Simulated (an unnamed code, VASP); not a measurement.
# One calculation of GaAs, two programs

Contents of INCAR:

```
SYSTEM = GaAs
ALGO = Normal
EDIFF = 1E-6
ENCUT = 500
GGA = PS
GGA_COMPAT = .False.
ISIF = 2
ISMEAR = 0
LASPH = .True.
LCHARG = .False.
LREAL = .False.
LWAVE = .False.
NBANDS = 16
NELM = 120
PREC = Accurate
SIGMA = 0.01
```

KPOINTS

```
k-points
0
Gamma
  10 10 10
  0 0 0
```

The input POSCAR:

```
GaAs
1.0
    0.0000000000      2.8386248158      2.8012231336
    2.8386248158      0.0000000000      2.8012231336
    2.8386248158      2.8386248158      0.0000000000
Ga As
1 1
Direct
    0.0000000000      0.0000000000      0.0000000000
    0.2500000000      0.2500000000      0.2500000000
```

Input for the unnamed code:

```yaml
crystal:
  lattice:
    - [0.0, 2.8386248158, 2.8012231336]
    - [2.8386248158, 0.0, 2.8012231336]
    - [2.8386248158, 2.8386248158, 0.0]
  atoms:
    - { symbol: Ga, position: [0.0, 0.0, 0.0] }
    - { symbol: As, position: [0.25, 0.25, 0.25] }
basis:
  ecutwfc: 600.0
kpoints:
  mp_grid: { grid: [10, 10, 10] }
  band_path:
    path:
      - [0.0, 0.0, 0.0]
      - [0.0, 0.0, 0.0]
      - [0.0, 0.0, 0.0]
      - [0.0, 0.0, 0.0]
      - [0.0, 0.0, 0.0]
      - [0.0, 0.0, 0.0]
      - [0.0, 0.0, 0.0]
      - [0.0, 0.0, 0.0]
      - [0.0, 0.0, 0.0]
      - [0.0, 0.0, 0.0]
      - [0.0, 0.0, 0.0]
      - [0.0, 0.0, 0.0]
      - [0.0, 0.0, 0.0]
      - [0.0, 0.0, 0.0]
      - [0.0, 0.0, 0.0]
      - [0.0, 0.0, 0.0]
      - [0.0, 0.0, 0.0]
      - [0.0, 0.0, 0.0]
      - [0.0, 0.0, 0.0]
      - [0.0, 0.0, 0.0]
      - [0.0, 0.0, 0.0]
      - [0.0, 0.0, 0.0]
      - [0.0, 0.0, 0.0]
      - [0.0, 0.0, 0.0]
      - [0.0, 0.0, 0.0]
      - [0.0, 0.0, 0.0]
      - [0.3, 0.3, 0.0]
      - [0.3166666667, 0.3166666667, 0.0]
      - [0.3333333333, 0.3333333333, 0.0]
      - [0.35, 0.35, 0.0]
      - [0.3666666667, 0.3666666667, 0.0]
      - [0.3833333333, 0.3833333333, 0.0]
      - [0.4, 0.4, 0.0]
      - [0.4166666667, 0.4166666667, 0.0]
      - [0.4333333333, 0.4333333333, 0.0]
      - [0.45, 0.45, 0.0]
      - [0.4666666667, 0.4666666667, 0.0]
      - [0.4833333333, 0.4833333333, 0.0]
      - [0.5, 0.5, 0.0]
      - [0.0, 0.3, 0.3]
      - [0.0, 0.3166666667, 0.3166666667]
      - [0.0, 0.3333333333, 0.3333333333]
      - [0.0, 0.35, 0.35]
      - [0.0, 0.3666666667, 0.3666666667]
      - [0.0, 0.3833333333, 0.3833333333]
      - [0.0, 0.4, 0.4]
      - [0.0, 0.4166666667, 0.4166666667]
      - [0.0, 0.4333333333, 0.4333333333]
      - [0.0, 0.45, 0.45]
      - [0.0, 0.4666666667, 0.4666666667]
      - [0.0, 0.4833333333, 0.4833333333]
      - [0.0, 0.5, 0.5]
      - [0.5, 0.5, 0.5]
      - [0.5, 0.5, 0.5]
      - [0.5, 0.5, 0.5]
      - [0.5, 0.5, 0.5]
      - [0.5, 0.5, 0.5]
      - [0.5, 0.5, 0.5]
      - [0.5, 0.5, 0.5]
      - [0.5, 0.5, 0.5]
      - [0.5, 0.5, 0.5]
      - [0.5, 0.5, 0.5]
      - [0.5, 0.5, 0.5]
      - [0.5, 0.5, 0.5]
      - [0.5, 0.5, 0.5]
      - [0.0, 0.0, 0.5]
      - [0.0, 0.0, 0.5]
      - [0.0, 0.0, 0.5]
      - [0.0, 0.0, 0.5]
      - [0.0, 0.0, 0.5]
      - [0.0, 0.0, 0.5]
      - [0.0, 0.0, 0.5]
      - [0.0, 0.0, 0.5]
      - [0.0, 0.0, 0.5]
      - [0.0, 0.0, 0.5]
      - [0.0, 0.0, 0.5]
      - [0.0, 0.0, 0.5]
      - [0.0, 0.0, 0.5]
    npoints: 1
hamiltonian:
  xc: pbesol
scf:
  occupations: { method: fixed }
  n_extra_bands: 5
output:
  eigenvalues: true
```

Alike in both runs: task single point; functional PBEsol; k mesh 10 × 10 × 10; no spin polarisation.

|  | VASP | unnamed code |
| --- | --- | --- |
| version | VASP 6.6.1 | unnamed code |
| potentials or method | VASP PAW PBE potentials, release 64 (Ga_d, As) | scalar-relativistic, plane waves, PAW |
| plane-wave cutoff (eV) | 500 | 600 |
| occupations | gaussian, width 0.01 eV | fixed |
| valence electrons in the cell | 18 | 28 |

The unnamed code gave:

* gap on the k mesh at the Fermi level (eV): 0.40
* least direct gap on the mesh (eV): 0.40

**Question.** Which values does VASP return?

**Answer.** gap on the k mesh at the Fermi level (eV): 0.41; least direct gap on the mesh (eV): 0.41.

VASP's potentials were made for PBE, not for PBEsol. VASP's potentials hold 18 valence electrons a cell and the unnamed code's 28, so a difference there can come from the potentials and not from the codes.

Run times:

- unnamed code: 5.2 s of wall time on 4 threads of an Arm Neoverse V2, started by `dft run input.yaml --threads 4 --pin off --max-ram 8192MiB --backend cpu --events-out ev --progress --plain --runs-dir out`.

Each run was timed once on a shared host, so it is rough. A time includes anything else that the run computed. The unnamed code was a development build.
